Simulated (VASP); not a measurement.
# CoSi2 (Fm-3m) in VASP: a series of runs

CoSi2 is run at these levels: PBEsol; tasks: single point.

Everything below comes from runs of VASP 6.6.1. Logs are shortened: lines on timing, memory, paths and dates and some standing lists are left out, and cuts for length are marked.

## (1) The cell of the first run

The structure is cubic, space group Fm-3m (No. 225). The conventional cell has a = 5.241 Å, b = 5.241 Å, c = 5.241 Å, α = 90.00°, β = 90.00°, γ = 90.00°. Within 3.0 Å of Co (site symmetry m-3m) lie 8 Si at 2.27 Å. Si (site symmetry -43m) has 4 Co at 2.27 Å and 6 Si at 2.62 Å within 3.0 Å.

## (2) Single point, PBEsol, collinear spin, ferromagnetic start (12.00 Å³/atom)

File INCAR:

```
ALGO = Normal
EDIFF = 1E-6
ENCUT = 520
GGA = PS
ISIF = 2
ISMEAR = 0
ISPIN = 2
LASPH = True
LCHARG = False
LMAXMIX = 4
LORBIT = 11
LREAL = False
LWAVE = False
MAGMOM = 2.2 0 0
NBANDS = 20
NELM = 150
NUPDOWN = 2.2
PREC = Accurate
SIGMA = 0.15
```

File KPOINTS:

```
k-points
0
Gamma
  14 14 14
```

File POSCAR:

```
CoSi2
1.0
    0.0000000000      2.6204501684      2.6204501684
    2.6204501684      0.0000000000      2.6204501684
    2.6204501684      2.6204501684      0.0000000000
Co Si
1 2
Direct
    0.0000000000      0.0000000000      0.0000000000
    0.2500000000      0.2500000000      0.2500000000
    0.7500000000      0.7500000000      0.7500000000
```

Potentials or basis: VASP PAW PBE potentials, release 64 (Co, Si).

Launch:

```
cat potpaw_PBE.64/Co/POTCAR potpaw_PBE.64/Si/POTCAR > POTCAR
mpirun -np 1 vasp_std > vasp.out
```

OUTCAR:

```text
EDIFF = 1E-6
   ENCUT = 520
   GGA = PS
   ISIF = 2
   ISMEAR = 0
   ISPIN = 2
   LASPH = True
   LORBIT = 11
   LREAL = False
   NELM = 150
   NUPDOWN = 2.2
   PREC = Accurate

 ion  position               nearest neighbor table
   1  0.000  0.000  0.000-   2 2.27   3 2.27   3 2.27   3 2.27   3 2.27   2 2.27   2 2.27   2 2.27

   2  0.250  0.250  0.250-   1 2.27   1 2.27   1 2.27   1 2.27   3 2.62   3 2.62   3 2.62   3 2.62
                             3 2.62   3 2.62
   3  0.750  0.750  0.750-   1 2.27   1 2.27   1 2.27   1 2.27   2 2.62   2 2.62   2 2.62   2 2.62
                             2 2.62   2 2.62

  LATTYP: Found a face centered cubic cell.
 ALAT       =     5.2409003368

  Lattice vectors:

 A1 = (   0.0000000000,   2.6204501684,   2.6204501684)
 A2 = (   2.6204501684,   0.0000000000,   2.6204501684)
 A3 = (   2.6204501684,   2.6204501684,   0.0000000000)

Analysis of symmetry for initial positions (statically):
=====================================================================
 Subroutine PRICEL returns:
 Original cell was already a primitive cell.

 Routine SETGRP: Setting up the symmetry group for a
 face centered cubic supercell.

 Subroutine GETGRP returns: Found 48 space group operations
 (whereof 48 operations were pure point group operations)
 out of a pool of 48 trial point group operations.

The static configuration has the point symmetry O_h .

Analysis of symmetry for dynamics (positions and initial velocities):
=====================================================================
 Subroutine PRICEL returns:
 Original cell was already a primitive cell.

 Routine SETGRP: Setting up the symmetry group for a
 face centered cubic supercell.

 Subroutine GETGRP returns: Found 48 space group operations
 (whereof 48 operations were pure point group operations)
 out of a pool of 48 trial point group operations.

The dynamic configuration has the point symmetry O_h .

Analysis of structural, dynamic, and magnetic symmetry:
=====================================================================
 Subroutine PRICEL returns:
 Original cell was already a primitive cell.

 Routine SETGRP: Setting up the symmetry group for a
 face centered cubic supercell.

 Subroutine GETGRP returns: Found 48 space group operations
 (whereof 48 operations were pure point group operations)
 out of a pool of 48 trial point group operations.

The overall configuration has the point symmetry O_h .

 Subroutine INISYM returns: Found 48 space group operations
 (whereof 48 operations are pure point group operations),
 and found     1 'primitive' translations

----------------------------------------------------------------------------------------

                                     Primitive cell

  volume of cell :      35.9880

  direct lattice vectors                    reciprocal lattice vectors
     0.000000000  2.620450168  2.620450168    -0.190806910  0.190806910  0.190806910
     2.620450168  0.000000000  2.620450168     0.190806910 -0.190806910  0.190806910
     2.620450168  2.620450168  0.000000000     0.190806910  0.190806910 -0.190806910

  length of vectors
     3.705876168  3.705876168  3.705876168     0.330487263  0.330487263  0.330487263

  position of ions in fractional coordinates (direct lattice)
     0.000000000  0.000000000  0.000000000
     0.250000000  0.250000000  0.250000000
     0.750000000  0.750000000  0.750000000

  ion indices of the primitive-cell ions
   primitive index   ion index
                 1           1
                 2           2
                 3           3

----------------------------------------------------------------------------------------

 KPOINTS: k-points

Automatic generation of k-mesh.
 Grid dimensions read from file:
 generate k-points for:   14   14   14

 Generating k-lattice:

  Cartesian coordinates                     Fractional coordinates (reciprocal lattice)
    -0.013629065  0.013629065  0.013629065     0.071428571  0.000000000  0.000000000
     0.013629065 -0.013629065  0.013629065     0.000000000  0.071428571  0.000000000
     0.013629065  0.013629065 -0.013629065     0.000000000  0.000000000  0.071428571

  Length of vectors
     0.023606233  0.023606233  0.023606233

  Shift w.r.t. Gamma in fractional coordinates (k-lattice)
     0.000000000  0.000000000  0.000000000

 Subroutine IBZKPT returns following result:
 ===========================================

 Found    104 irreducible k-points:

 Following reciprocal coordinates:
            Coordinates               Weight
  0.000000  0.000000  0.000000      1.000000
  0.071429  0.000000  0.000000      8.000000
  0.142857  0.000000  0.000000      8.000000
  0.214286  0.000000  0.000000      8.000000
  0.285714  0.000000  0.000000      8.000000
  0.357143  0.000000  0.000000      8.000000
[... 16 lines left out ...]
  0.214286  0.142857  0.000000     24.000000
  0.285714  0.142857  0.000000     24.000000
 [... further k-points ...]
   k-points           NKPTS =    104   k-points in BZ     NKDIM =    104   number of bands    NBANDS=     20
   number of dos      NEDOS =    301   number of ions     NIONS =      3
   total plane-waves  NPLWV =  21952
   dimension x,y,z NGX =    28 NGY =   28 NGZ =   28
   dimension x,y,z NGXF=    56 NGYF=   56 NGZF=   56
   ions per type =               1   2
   NGX,Y,Z   is equivalent  to a cutoff of  12.56, 12.56, 12.56 a.u.
   NGXF,Y,Z  is equivalent  to a cutoff of  25.12, 25.12, 25.12 a.u.
 SYSTEM =  unknown system
   PREC   = accura    normal or accurate (medium, high low for compatibility)
   ISTART =      0    job   : 0-new  1-cont  2-samecut
   ICHARG =      2    charge: 1-file 2-atom 10-const
   ISPIN  =      2    spin polarized calculation?
   LNONCOLLINEAR =      F non collinear calculations
   LSORBIT =      F    spin-orbit coupling
   LASPH  =      T    aspherical Exc in radial PAW
   ENCUT  =  520.0 eV  38.22 Ry    6.18 a.u.   6.89  6.89  6.89*2*pi/ulx,y,z
   NELM   =    150;   NELMIN=  2; NELMDL= -5     # of ELM steps
   EDIFF  = 0.1E-05   stopping-criterion for ELM
   LREAL  =      F    real-space projection
   EDIFFG = 0.1E-04   stopping-criterion for IOM
   NSW    =      0    number of steps for IOM
   IBRION =     -1    ionic relax: 0-MD 1-quasi-New 2-CG
   NFREE  =      0    steps in history (QN), initial steepest desc. (CG)
   ISIF   =      2    stress and relaxation
   ISYM   =      2    0-nonsym 1-usesym 2-fastsym
   POTIM  = 0.5000    time-step for ionic-motion
   TEBEG  =    0.0;   TEEND  =   0.0 temperature during run
   PSTRESS=    0.0 pullay stress
   NELECT =      17.0000    total number of electrons
   NUPDOWN=       2.2000    fix difference up-down
   EMIN   =  10.00;   EMAX   =-10.00  energy-range for DOS
   EFERMI =   0.00;   METHOD = LEGACY
   ISMEAR =     0;   SIGMA  =   0.15  broadening in eV -4-tet -1-fermi 0-gaus
   EFERMI_NEDOS =   21; number of points for ismear=-14 and -15
   IALGO  =     38    algorithm
   IMIX   =      4    mixing-type and parameters
     AMIX     =   0.40;   BMIX     =  1.00
     AMIX_MAG =   1.60;   BMIX_MAG =  1.00
  volume/ion in A,a.u.               =      12.00        80.95
  Fermi-wavevector in a.u.,A,eV,Ry     =   1.274985  2.409373 22.117467  1.625588
  Thomas-Fermi vector in A             =   2.407723
   LORBIT       =     11    0 simple, 1 ext, 2 COOP (PROOUT), +10 PAW based schemes
   GGA     = PS    functional components
   LHFCALC =     F    Hartree Fock is set to
   AEXX    =    0.0000 exact exchange contribution
   IVDW    =     0    specifies the selected vdW correction
   LEPSILON=     F    determine dielectric tensor
   LRPA    =     F    only Hartree local field effects (RPA)
 spin polarized calculation
 Gauss-broadening in eV      SIGMA  =   0.15
  energy-cutoff  :      520.00
  volume of cell :       35.99
 maximum number of plane-waves:       984
   NGX = 13   NGY = 13   NGZ = 13

 number of electron      17.0000005 magnetization       2.2000001

 Free energy of the ion-electron system (eV)
  ---------------------------------------------------
  ext. energy  EPLUGINS =         0.00000000
  ---------------------------------------------------
  free energy    TOTEN  =       -18.81591655 eV

  energy without entropy =      -18.79407464  energy(sigma->0) =      -18.80499560

 E-fermi :  10.0139     XC(G=0): -12.1620

 val. band max:       13.1599891674   @ k =   0.4286   0.0714   0.0000
 cond. band min:      10.0243659212   @ k =  -0.2857   0.2143   0.0000
 fundamental gap:     -3.1356232462
 Fermi energy:        13.1609903363

 spin component 1

 k-point     1 :       0.0000    0.0000    0.0000
  band No.  band energies     occupation
      1      -2.9715      1.00000
      2       5.9602      1.00000
      3       5.9602      1.00000
      4       5.9602      1.00000
      5       7.9375      1.00000
      6       7.9375      1.00000
[... 12 lines left out ...]
     19      21.2624      0.00000
     20      26.7539      0.00000

 k-point     2 :       0.0714    0.0000    0.0000
  band No.  band energies     occupation
      1      -2.8899      1.00000
      2       5.8100      1.00000
      3       5.9888      1.00000
      4       5.9888      1.00000
      5       7.9175      1.00000
      6       7.9175      1.00000
[... 12 lines left out ...]
     19      21.6356      0.00000
     20      27.0003      0.00000
[... 465 lines left out ...]
      3       6.0721      1.00000
      4       6.0994      1.00000
      5       7.4029      1.00000
      6       8.0792      1.00000
[... 12 lines left out ...]
     19      24.2129      0.00000
     20      28.9754      0.00000

 k-point    24 :       0.2857    0.1429    0.0000
  band No.  band energies     occupation
      1      -1.7916      1.00000
      2       4.4631      1.00000
      3       6.1609      1.00000
      4       6.2004      1.00000
      5       7.2639      1.00000
      6       8.1223      1.00000
[... 12 lines left out ...]
     19      25.7114      0.00000
     20      27.9503      0.00000

 [... further k-points ...]

 spin component 2

 k-point     1 :       0.0000    0.0000    0.0000
  band No.  band energies     occupation
      1      -2.4626      1.00000
      2       6.7853      1.00000
      3       6.7853      1.00000
      4       6.7853      1.00000
      5       9.0512      1.00000
      6       9.0512      1.00000
[... 12 lines left out ...]
     19      21.7990      0.00000
     20      27.3484      0.00000

 k-point     2 :       0.0714    0.0000    0.0000
  band No.  band energies     occupation
      1      -2.3809      1.00000
      2       6.6099      1.00000
      3       6.8147      1.00000
      4       6.8147      1.00000
      5       9.0251      1.00000
      6       9.0251      1.00000
[... 12 lines left out ...]
     19      22.1712      0.00000
     20      27.5946      0.00000
[... 465 lines left out ...]
      3       6.8610      1.00000
      4       6.9003      1.00000
      5       8.3770      1.00000
      6       9.2114      1.00000
[... 12 lines left out ...]
     19      24.7542      0.00000
     20      29.5696      0.00000

 k-point    24 :       0.2857    0.1429    0.0000
  band No.  band energies     occupation
      1      -1.2817      1.00000
      2       5.1155      1.00000
      3       6.9440      1.00000
      4       7.0121      1.00000
      5       8.1817      1.00000
      6       9.2553      1.00000
[... 12 lines left out ...]
     19      26.2531      0.00000
     20      28.5298      0.00000

 [... further k-points ...]
[... 5 lines left out ...]
  --------------------------------------------------------------------------------------
  -------------------------------------------------------------------------------------
  Total        5.9235542      5.9235542      5.9235542     -0.0000000     -0.0000000      0.0000000
  in kB      263.7152476    263.7152476    263.7152476     -0.0000000     -0.0000000      0.0000000
  external PRESSURE =     263.7152476 kB  Pullay stress =       0.0000000 kB

 VOLUME and BASIS-vectors are now :
 -----------------------------------------------------------------------------
  energy-cutoff  :      520.00
  volume of cell :       35.99
      direct lattice vectors                 reciprocal lattice vectors
     0.000000000  2.620450168  2.620450168    -0.190806910  0.190806910  0.190806910
     2.620450168  0.000000000  2.620450168     0.190806910 -0.190806910  0.190806910
     2.620450168  2.620450168  0.000000000     0.190806910  0.190806910 -0.190806910

 POSITION                                       TOTAL-FORCE (eV/Angst)
 -----------------------------------------------------------------------------------
      0.00000      0.00000      0.00000        -0.000000     -0.000000     -0.000000
      1.31023      1.31023      1.31023         0.000000      0.000000      0.000000
      3.93068      3.93068      3.93068         0.000000     -0.000000      0.000000
 -----------------------------------------------------------------------------------
    total drift:                               -0.000000     -0.000000      0.000000

  FREE ENERGIE OF THE ION-ELECTRON SYSTEM (eV)
  ---------------------------------------------------
  free  energy   TOTEN  =       -18.8159165488 eV

  energy  without entropy=      -18.7940746443  energy(sigma->0) =      -18.80499560

 total charge

# of ion       s       p       d       tot
------------------------------------------
    1        0.583   0.781   7.607   8.971
    2        0.772   0.896   0.000   1.669
    3        0.772   0.896   0.000   1.669
--------------------------------------------------
tot          2.128   2.573   7.607  12.308

 magnetization (x)

# of ion       s       p       d       tot
------------------------------------------
    1        0.020   0.202   1.112   1.334
    2        0.070   0.115   0.000   0.185
    3        0.070   0.115   0.000   0.185
--------------------------------------------------
tot          0.159   0.432   1.112   1.704
```

Run time: 82 s. Hardware: 1 thread of Intel Xeon 6975P-C (Granite Rapids), shared host; peak memory 0.24 GiB.

What came out:

- Free energy: -18.8159 eV
- Pressure: 26.4 GPa
- Net moment: 2.20 μB per cell
- Site moments: Co +1.33; Si +0.18 μB
- Valence electrons inside the program's atomic spheres: Co 8.97; Si 1.67

Caveat: the cell stands under pressure; the PAW data sets were made with another functional, which shifts forces and pressure a little; the total moment is fixed, so each spin has its own Fermi level.

## (3) Single point, PBEsol (11.00 Å³/atom)

This run uses another cell than the first one, of 11.00 Å³/atom.

File INCAR:

```
SYSTEM = CoSi2
PREC     = Accurate       ! precision mode
ENCUT    = 520            ! plane-wave cutoff, eV
EDIFF    = 1E-6           ! SCF threshold, eV
ISMEAR   = 0              ! smearing method
SIGMA    = 0.15           ! smearing width, eV
LREAL    = .False.        ! projectors in reciprocal space
LASPH    = .True.         ! aspherical terms in the spheres
NELM     = 100            ! most SCF steps
ALGO     = Normal         ! electronic algorithm
ISIF     = 2              ! what is computed and relaxed
LWAVE    = .False.        ! write WAVECAR
LCHARG   = .False.        ! write CHGCAR
GGA      = PS             ! functional
NBANDS   = 16             ! bands
```

File KPOINTS:

```
regular mesh
0
Gamma
  14 14 14
  0 0 0
```

File POSCAR:

```
CoSi2
1.0
    0.0000000000      2.5455130630      2.5455130630
    2.5455130630      0.0000000000      2.5455130630
    2.5455130630      2.5455130630      0.0000000000
Co Si
1 2
Direct
    0.0000000000      0.0000000000      0.0000000000
    0.2500000000      0.2500000000      0.2500000000
    0.7500000000      0.7500000000      0.7500000000
```

Potentials or basis: VASP PAW PBE potentials, release 64 (Co, Si).

Launch:

```
cat potpaw_PBE.64/Co/POTCAR potpaw_PBE.64/Si/POTCAR > POTCAR
mpirun -np 1 vasp_std > vasp.out
```

Wall time 24 s (1 thread of Intel Xeon 6975P-C (Granite Rapids), shared host); peak memory 0.19 GiB.

Results (log left out):

```yaml
Free_energy: -20.5704 eV
Pressure: 33.2 GPa
Band_gap_on_the_k_mesh: zero (an odd number of electrons rules out a gap without spin polarisation)
```

Levels at points of the mesh, in eV from the Fermi level:
| k point | band 7 | band 8 | band 9 | band 10 | band 11 | band 12 |
| --- | --- | --- | --- | --- | --- | --- |
| (0.00, 0.00, 0.00) | 2.41 | 3.43 | 3.43 | 3.43 | 4.07 | 4.07 |
| (0.50, 0.00, 0.00) | -2.11 | -0.54 | -0.54 | 3.13 | 3.90 | 3.90 |
| (0.50, 0.50, 0.00) | -2.44 | -2.41 | -1.73 | 2.27 | 2.95 | 8.73 |

Caveat: the cell stands under pressure; the PAW data sets were made with another functional, which shifts forces and pressure a little; the run has no spin polarisation.

[end of part 1 of 2]
